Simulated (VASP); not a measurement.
Wanted: the native input for a VASP 6.6.1 run.

* Task: relaxation of volume and atoms at fixed shape
* Functional: PBEsol
* Potentials or basis: VASP PAW PBE potentials, release 64 (O, Mg, Zn)
* Cutoff: 600 eV
* k mesh: 1 × 1 × 1, shifted
* Occupations: fermi-dirac, width 0.05 eV
* Spin: no spin polarisation
* Dipole correction: no
* Further INCAR settings: LREAL = Auto; ALGO = Normal; EDIFF = 1e-07; ISYM = 0; IBRION = 2; EDIFFG = -0.03; NSW = 100; ISIF = 8

The structure of Mg5Zn11O16 lies in POSCAR:

```
Mg5Zn11O16
1.0
    8.4987960000      0.0000000000      0.0000000000
    0.0000000000      8.4987960000      0.0000000000
    0.0000000000      0.0000000000      8.4987960000
O Mg Zn
32 10 22
Direct
    0.2480250000      0.9951410000      0.9993880000
    0.2502830000      0.9993920000      0.5005560000
    0.2497960000      0.4978740000      0.0030700000
    0.2499490000      0.4960400000      0.5034070000
    0.7502260000      0.9971690000      0.9979170000
    0.7527330000      0.9975110000      0.5029120000
    0.7479220000      0.5020750000      0.9961990000
    0.7457430000      0.4955500000      0.4985890000
    0.0005360000      0.2541860000      0.0012160000
    0.0040720000      0.2487860000      0.4971640000
    0.9952280000      0.7491470000      0.0007400000
    0.0010420000      0.7525480000      0.4969550000
    0.4993940000      0.2491450000      0.9982770000
    0.4960960000      0.2432590000      0.4997910000
    0.5014530000      0.7483730000      0.9974240000
    0.4997250000      0.7509760000      0.4993730000
    0.0032530000      0.9943030000      0.2441510000
    0.9980210000      0.0006310000      0.7505270000
    0.9952880000      0.4988610000      0.2441860000
    0.9989300000      0.4990450000      0.7515270000
    0.5020460000      0.0042530000      0.2484940000
    0.4977910000      0.9995550000      0.7505650000
    0.4964620000      0.5029560000      0.2494040000
    0.5000810000      0.4958730000      0.7532760000
    0.2513880000      0.2464620000      0.2455140000
    0.2476450000      0.2480250000      0.7469920000
    0.2485480000      0.7513920000      0.2484930000
    0.2503630000      0.7455760000      0.7461600000
    0.7517420000      0.2468870000      0.2529820000
    0.7526820000      0.2519610000      0.7508350000
    0.7541880000      0.7500990000      0.2481340000
    0.7538130000      0.7496970000      0.7471140000
    0.0010270000      0.0035790000      0.0044620000
    0.9960880000      0.5017180000      0.0014660000
    0.9997910000      0.5007110000      0.4970900000
    0.4983410000      0.0004680000      0.9998080000
    0.4993850000      0.5030920000      0.9974270000
    0.2460100000      0.2464950000      0.9984810000
    0.2539180000      0.0025830000      0.2491910000
    0.2521380000      0.0022730000      0.7490680000
    0.7560010000      0.0034390000      0.2510190000
    0.0029400000      0.2503110000      0.7505540000
    0.0025520000      0.0003340000      0.4988670000
    0.4985420000      0.9992420000      0.5017840000
    0.4998490000      0.5004090000      0.4978120000
    0.2503940000      0.2511800000      0.5034840000
    0.2467780000      0.7532230000      0.0003310000
    0.2471560000      0.7490060000      0.4973970000
    0.7506990000      0.2494830000      0.0013520000
    0.7547850000      0.2486470000      0.5014130000
    0.7493710000      0.7492090000      0.0012760000
    0.7507040000      0.7534100000      0.5017320000
    0.2471870000      0.5009390000      0.2478740000
    0.2509180000      0.5003780000      0.7510210000
    0.7507370000      0.9979410000      0.7470800000
    0.7487780000      0.5015350000      0.2458040000
    0.7474830000      0.4993970000      0.7496790000
    0.0009440000      0.2511530000      0.2519130000
    0.0009250000      0.7517680000      0.2480900000
    0.0001440000      0.7518900000      0.7491910000
    0.4997260000      0.2498420000      0.2484020000
    0.5006670000      0.2506990000      0.7508610000
    0.4974940000      0.7508050000      0.2491720000
    0.4975360000      0.7509690000      0.7517920000
```

These files were run (other wordings do the same):

INCAR

```
PREC     = Accurate       # precision mode
ENCUT    = 600            # plane-wave cutoff, eV
EDIFF    = 1E-7           # SCF threshold, eV
ISMEAR   = -1             # smearing method
SIGMA    = 0.05           # smearing width, eV
LREAL    = Auto         
LASPH    = T              # aspherical terms in the spheres
NELM     = 60             # most SCF steps
ALGO     = Normal         # electronic algorithm
ISIF     = 8              # what is computed and relaxed
LWAVE    = F              # write WAVECAR
LCHARG   = F              # write CHGCAR
GGA      = PS             # functional
IBRION   = 2              # ionic algorithm
NSW      = 100            # ionic steps
EDIFFG   = -0.03          # ionic threshold
ISYM     = 0            
LUSENCCL = F
```

KPOINTS

```
Automatic mesh
0
Gamma
  1 1 1
  0.25 0.25 0.25
```

Potentials or basis: VASP PAW PBE potentials, release 64 (O, Mg, Zn).

Run with:

```sh
$ cat potpaw_PBE.64/O/POTCAR potpaw_PBE.64/Mg/POTCAR potpaw_PBE.64/Zn/POTCAR > POTCAR
$ mpirun -np 1 vasp_std > vasp.out
```

It gave:

* Relaxed volume: 9.62 Å³/atom
* Relaxed cell: a = 8.507 Å, b = 8.507 Å, c = 8.507 Å, α = 90.00°, β = 90.00°, γ = 90.00°
* Space group after relaxing (to 0.1 Å): P1 (No. 1)
* Energy gained by relaxing: 7.3 meV/atom
* Ionic steps: 10
* Pressure after relaxing: 0.0 GPa
* Largest force after relaxing: 0.028 eV/Å
* Band gap on the k mesh: 2.81 eV

Caveat: the PAW data sets were made with another functional, which shifts forces and pressure a little; a shifted mesh leaves out Γ, where band edges can lie.

Run time: 38 min on 1 × NVIDIA H100 80GB with 1 thread of AMD EPYC 7R13 Processor (Zen 3) (shared host), peak memory 2 GiB.
